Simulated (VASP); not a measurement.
# GaSb in VASP: relaxation of the atoms with PBE+D3(BJ)

Aim: the relaxation of the atoms of GaSb with PBE+D3(BJ).

Everything below comes from runs of VASP 6.6.1. Logs are shortened: lines on timing, memory, paths and dates and some standing lists are left out, and cuts for length are marked.

## 1. The cell of the first run

The cell holds a slab with vacuum, 2 atoms: a = 4.654 Å, b = 4.654 Å, c = 28.000 Å, α = 90.00°, β = 90.00°, γ = 120.00°.

## 2. Relaxation of the atoms, PBE+D3(BJ) (biaxial strain +0.070)

INCAR reads:

```
SYSTEM = GaSb
PREC = Accurate
ENCUT = 450
EDIFF = 1E-7
ISMEAR = 0
SIGMA = 0.01
LREAL = .FALSE.
LASPH = .TRUE.
NELM = 120
ALGO = Normal
ISIF = 2
LWAVE = .FALSE.
LCHARG = .FALSE.
LDIPOL = .TRUE.
IDIPOL = 3
DIPOL = 0.5 0.5 0.500
GGA = PE
IVDW = 12
IBRION = 2
NSW = 60
EDIFFG = -0.01
GGA_COMPAT = .FALSE.
NELMIN = 4
NELMDL = -8
```

KPOINTS reads:

```
Automatic mesh
0
G
  12 12 1
  0 0 0
```

POSCAR reads:

```
GaSb
1.0
    4.6535912585      0.0000000000      0.0000000000
   -2.3267956292      4.0301282487      0.0000000000
    0.0000000000      0.0000000000     28.0000000000
Ga Sb
1 1
Direct
    0.3333333333      0.6666666667      0.5125770140
    0.6666666667      0.3333333333      0.4874229860
```

Potentials or basis: VASP PAW PBE potentials, release 64 (Ga_d, Sb).

On the command line:

```
$ cat potpaw_PBE.64/Ga_d/POTCAR potpaw_PBE.64/Sb/POTCAR > POTCAR
$ mpirun -np 1 vasp_std > vasp.out
```

OUTCAR:

```text
SYSTEM = GaSb
   PREC = Accurate
   ENCUT = 450
   EDIFF = 1E-7
   ISMEAR = 0
   LREAL = .FALSE.
   LASPH = .TRUE.
   NELM = 120
   ISIF = 2
   GGA = PE
   IVDW = 12
   IBRION = 2
   NSW = 60
   EDIFFG = -0.01
   NELMIN = 4
   NELMDL = -8
 IVDW          = 12

 ion  position               nearest neighbor table
   1  0.333  0.667  0.513-   2 2.78   2 2.78   2 2.78
   2  0.667  0.333  0.487-   1 2.78   1 2.78   1 2.78

  LATTYP: Found a hexagonal cell.
 ALAT       =     4.6535912585
 C/A-ratio  =     6.0168584744

  Lattice vectors:

 A1 = (   4.6535912585,   0.0000000000,   0.0000000000)
 A2 = (  -2.3267956292,   4.0301282487,   0.0000000000)
 A3 = (   0.0000000000,   0.0000000000,  28.0000000000)

Analysis of symmetry for initial positions (statically):
=====================================================================
 Subroutine PRICEL returns:
 Original cell was already a primitive cell.

 Routine SETGRP: Setting up the symmetry group for a
 hexagonal supercell.

 Subroutine GETGRP returns: Found  6 space group operations
 (whereof  6 operations were pure point group operations)
 out of a pool of 24 trial point group operations.

The static configuration has the point symmetry C_3v.

Analysis of symmetry for dynamics (positions and initial velocities):
=====================================================================
 Subroutine PRICEL returns:
 Original cell was already a primitive cell.

 Routine SETGRP: Setting up the symmetry group for a
 hexagonal supercell.

 Subroutine GETGRP returns: Found  6 space group operations
 (whereof  6 operations were pure point group operations)
 out of a pool of 24 trial point group operations.

The dynamic configuration has the point symmetry C_3v.

 Subroutine INISYM returns: Found  6 space group operations
 (whereof  6 operations are pure point group operations),
 and found     1 'primitive' translations

----------------------------------------------------------------------------------------

                                     Primitive cell

  volume of cell :     525.1279

  direct lattice vectors                    reciprocal lattice vectors
     4.653591258  0.000000000  0.000000000     0.214887803  0.124065531  0.000000000
    -2.326795629  4.030128249  0.000000000     0.000000000  0.248131061  0.000000000
     0.000000000  0.000000000 28.000000000     0.000000000  0.000000000  0.035714286

  length of vectors
     4.653591258  4.653591258 28.000000000     0.248131061  0.248131061  0.035714286

  position of ions in fractional coordinates (direct lattice)
     0.333333333  0.666666667  0.512577014
     0.666666667  0.333333333  0.487422986

  ion indices of the primitive-cell ions
   primitive index   ion index
                 1           1
                 2           2

----------------------------------------------------------------------------------------

 KPOINTS: Automatic mesh

Automatic generation of k-mesh.
 Grid dimensions read from file:
 generate k-points for:   12   12    1

 Generating k-lattice:

  Cartesian coordinates                     Fractional coordinates (reciprocal lattice)
     0.017907317  0.010338794  0.000000000     0.083333333  0.000000000  0.000000000
     0.000000000  0.020677588  0.000000000     0.000000000  0.083333333  0.000000000
     0.000000000  0.000000000  0.035714286     0.000000000  0.000000000  1.000000000

  Length of vectors
     0.020677588  0.020677588  0.035714286

  Shift w.r.t. Gamma in fractional coordinates (k-lattice)
     0.000000000  0.000000000  0.000000000

 Subroutine IBZKPT returns following result:
 ===========================================

 Found     19 irreducible k-points:

 Following reciprocal coordinates:
            Coordinates               Weight
  0.000000  0.000000  0.000000      1.000000
  0.083333  0.000000  0.000000      6.000000
  0.166667  0.000000  0.000000      6.000000
  0.250000  0.000000  0.000000      6.000000
  0.333333  0.000000  0.000000      6.000000
  0.416667  0.000000  0.000000      6.000000
[... 11 lines left out ...]
  0.333333  0.250000  0.000000     12.000000
  0.333333  0.333333  0.000000      2.000000
   k-points           NKPTS =     19   k-points in BZ     NKDIM =     19   number of bands    NBANDS=     13
   number of dos      NEDOS =    301   number of ions     NIONS =      2
   total plane-waves  NPLWV = 200704
   dimension x,y,z NGX =    32 NGY =   32 NGZ =  196
   dimension x,y,z NGXF=    64 NGYF=   64 NGZF=  392
   ions per type =               1   1
   NGX,Y,Z   is equivalent  to a cutoff of  11.43, 11.43, 11.64 a.u.
   NGXF,Y,Z  is equivalent  to a cutoff of  22.86, 22.86, 23.27 a.u.
 SYSTEM =  GaSb
   PREC   = accura    normal or accurate (medium, high low for compatibility)
   ISTART =      0    job   : 0-new  1-cont  2-samecut
   ICHARG =      2    charge: 1-file 2-atom 10-const
   ISPIN  =      1    spin polarized calculation?
   LNONCOLLINEAR =      F non collinear calculations
   LSORBIT =      F    spin-orbit coupling
   LASPH  =      T    aspherical Exc in radial PAW
   ENCUT  =  450.0 eV  33.07 Ry    5.75 a.u.   8.05  8.05 48.43*2*pi/ulx,y,z
   NELM   =    120;   NELMIN=  4; NELMDL= -8     # of ELM steps
   EDIFF  = 0.1E-06   stopping-criterion for ELM
   LREAL  =      F    real-space projection
   EDIFFG = -.1E-01   stopping-criterion for IOM
   NSW    =     60    number of steps for IOM
   IBRION =      2    ionic relax: 0-MD 1-quasi-New 2-CG
   NFREE  =      1    steps in history (QN), initial steepest desc. (CG)
   ISIF   =      2    stress and relaxation
   ISYM   =      2    0-nonsym 1-usesym 2-fastsym
   POTIM  = 0.5000    time-step for ionic-motion
   TEBEG  =    0.0;   TEEND  =   0.0 temperature during run
   PSTRESS=    0.0 pullay stress
   NELECT =      18.0000    total number of electrons
   NUPDOWN=      -1.0000    fix difference up-down
   EMIN   =  10.00;   EMAX   =-10.00  energy-range for DOS
   EFERMI =   0.00;   METHOD = LEGACY
   ISMEAR =     0;   SIGMA  =   0.01  broadening in eV -4-tet -1-fermi 0-gaus
   EFERMI_NEDOS =   21; number of points for ismear=-14 and -15
   IALGO  =     38    algorithm
   IMIX   =      4    mixing-type and parameters
     AMIX     =   0.40;   BMIX     =  1.00
     AMIX_MAG =   1.60;   BMIX_MAG =  1.00
  volume/ion in A,a.u.               =     262.56      1771.87
  Fermi-wavevector in a.u.,A,eV,Ry     =   0.531795  1.004946  3.847803  0.282806
  Thomas-Fermi vector in A             =   1.554984
   LORBIT       =      0    0 simple, 1 ext, 2 COOP (PROOUT), +10 PAW based schemes
   GGA     = PE    functional components
   LHFCALC =     F    Hartree Fock is set to
   AEXX    =    0.0000 exact exchange contribution
   IVDW    =    12    specifies the selected vdW correction
   LEPSILON=     F    determine dielectric tensor
   LRPA    =     F    only Hartree local field effects (RPA)
 conjugate gradient relaxation of ions
 non-spin polarized calculation
 Gauss-broadening in eV      SIGMA  =   0.01
  energy-cutoff  :      450.00
  volume of cell :      525.13
 maximum number of plane-waves:     11416
   NGX = 17   NGY = 17   NGZ = 97

 dipolmoment           0.000000      0.000000      0.000000 electrons x Angstroem

--------------------------------------- Ionic step        1  -------------------------------------------

 number of electron      18.0000001 magnetization

 Free energy of the ion-electron system (eV)
  ---------------------------------------------------
  ext. energy  EPLUGINS =         0.00000000
  ---------------------------------------------------
  free energy    TOTEN  =        -6.41735523 eV

  energy without entropy =       -6.41735523  energy(sigma->0) =       -6.41735523

------------------------ aborting loop because EDIFF is reached ----------------------------------------

 Edisp (eV)   -0.24131

 E8    (eV) :    -0.1197

  FORCE on cell =-STRESS in cart. coord.  units (eV):
  Direction    XX          YY          ZZ          XY          YZ          ZX
  --------------------------------------------------------------------------------------
  -------------------------------------------------------------------------------------
  Total      -2.98857    -2.98857    -0.17714    -0.00000     0.00000     0.00000
  in kB      -9.11820    -9.11820    -0.54045    -0.00000     0.00000     0.00000
  external pressure =       -6.26 kB  Pullay stress =        0.00 kB
[... 141 lines left out ...]
  energy  without entropy=       -6.6708767601  energy(sigma->0) =       -6.67091594

--------------------------------------- Ionic step        5  -------------------------------------------

 number of electron      17.9999999 magnetization

 dipolmoment           0.000000      0.000000     -0.042870 electrons x Angstroem

 Free energy of the ion-electron system (eV)
  ---------------------------------------------------
  ext. energy  EPLUGINS =         0.00000000
  ---------------------------------------------------
  free energy    TOTEN  =        -6.43007535 eV

  energy without entropy =       -6.42999700  energy(sigma->0) =       -6.43003618

 E-fermi :  -3.8985     XC(G=0):  -1.5195

 val. band max:       -3.8984881535   @ k =   0.3333   0.3333   0.0000
 cond. band min:      -3.3536058122   @ k =   0.0833   0.0000   0.0000
 fundamental gap:      0.5448823414
 Fermi energy:        -3.8984881535

 k-point     1 :       0.0000    0.0000    0.0000
  band No.  band energies     occupation
      1     -18.6196      2.00000
      2     -18.5720      2.00000
      3     -18.5720      2.00000
      4     -18.5092      2.00000
      5     -18.5092      2.00000
      6     -13.3490      2.00000
      7      -6.3558      2.00000
      8      -4.3085      2.00000
      9      -4.3085      2.00000
     10      -4.0995      2.00000
     11      -0.7381      0.00000
     12      -0.2095      0.00000
     13      -0.2095      0.00000
[... 273 lines left out ...]
 k-point    19 :       0.3333    0.3333    0.0000
  band No.  band energies     occupation
      1     -18.6059      2.00000
      2     -18.5791      2.00000
      3     -18.5736      2.00000
      4     -18.5171      2.00000
      5     -18.4990      2.00000
      6     -12.0849      2.00000
      7      -9.6168      2.00000
      8      -6.4233      2.00000
      9      -3.8985      1.00000
     10      -2.5816      0.00000
     11       0.5451      0.00000
     12       0.8941      0.00000
     13       1.2807      0.00000

------------------------ aborting loop because EDIFF is reached ----------------------------------------

 vacuum level on the upper side and lower side of the slab       (xc-potential included)        -0.295         0.112

 Edisp (eV)   -0.24092

 E8    (eV) :    -0.1195

  FORCE on cell =-STRESS in cart. coord.  units (eV):
  Direction    XX          YY          ZZ          XY          YZ          ZX
  --------------------------------------------------------------------------------------
  -------------------------------------------------------------------------------------
  Total      -2.85754    -2.85754    -0.01938    -0.00000    -0.00000     0.00000
  in kB      -8.71843    -8.71843    -0.05913    -0.00000    -0.00000     0.00000
  external pressure =       -5.83 kB  Pullay stress =        0.00 kB
[... 17 lines left out ...]
  FREE ENERGIE OF THE ION-ELECTRON SYSTEM (eV)
  ---------------------------------------------------
  free  energy   TOTEN  =        -6.6709915148 eV

  energy  without entropy=       -6.6709131552  energy(sigma->0) =       -6.67095234

 reached required accuracy - stopping structural energy minimisation

 vacuum level on the upper side and lower side of the slab         0.741         1.155
```

Run time: 18 min. Hardware: 1 thread of Intel Xeon 8259CL, shared host; peak memory 0.59 GiB.

What came out:

* Free energy: -6.6710 eV
* Energy gained by relaxing: 6.2 meV/atom
* Ionic steps: 5
* Band gap on the k mesh: zero (bands 9 and 10 overlap by 0.20 eV)
* Dispersion energy per atom: -0.120 eV

The path:
| step | energy change (eV) | largest force (eV/Å) | pressure (GPa) |
| --- | --- | --- | --- |
| 1 | 0.0000 | 0.2221 | -0.63 |
| 2 | -0.0042 | 0.1656 | -0.62 |
| 3 | -0.0117 | 0.0537 | -0.59 |
| 4 | -0.0123 | 0.0128 | -0.58 |
| 5 | -0.0123 | 0.0002 | -0.58 |

Final structure:
```
Ga Sb
1.0
     4.65359    0.00000    0.00000
    -2.32680    4.03013    0.00000
     0.00000    0.00000   28.00000
Ga Sb
1 1
Direct
  0.33333 0.66667 0.51064
  0.66667 0.33333 0.48936
```

Levels at points of the mesh, in eV from the Fermi level:
```
           k point  band 5  band 6  band 7  band 8  band 9  band 10  band 11  band 12  band 13
(0.00, 0.00, 0.00)  -14.61   -9.45   -2.46   -0.41   -0.41    -0.20     3.16     3.69     3.69
(0.50, 0.00, 0.00)  -14.60   -8.39   -5.55   -1.44   -0.44     1.08     2.02     5.58     6.24
```

Caveat: the cell differs from its parent crystal (biaxial strain +0.070); spin-orbit coupling is left out, which moves the levels of the heavy elements.

The gap in the log of VASP goes by the Fermi energy; the results here count the filled bands.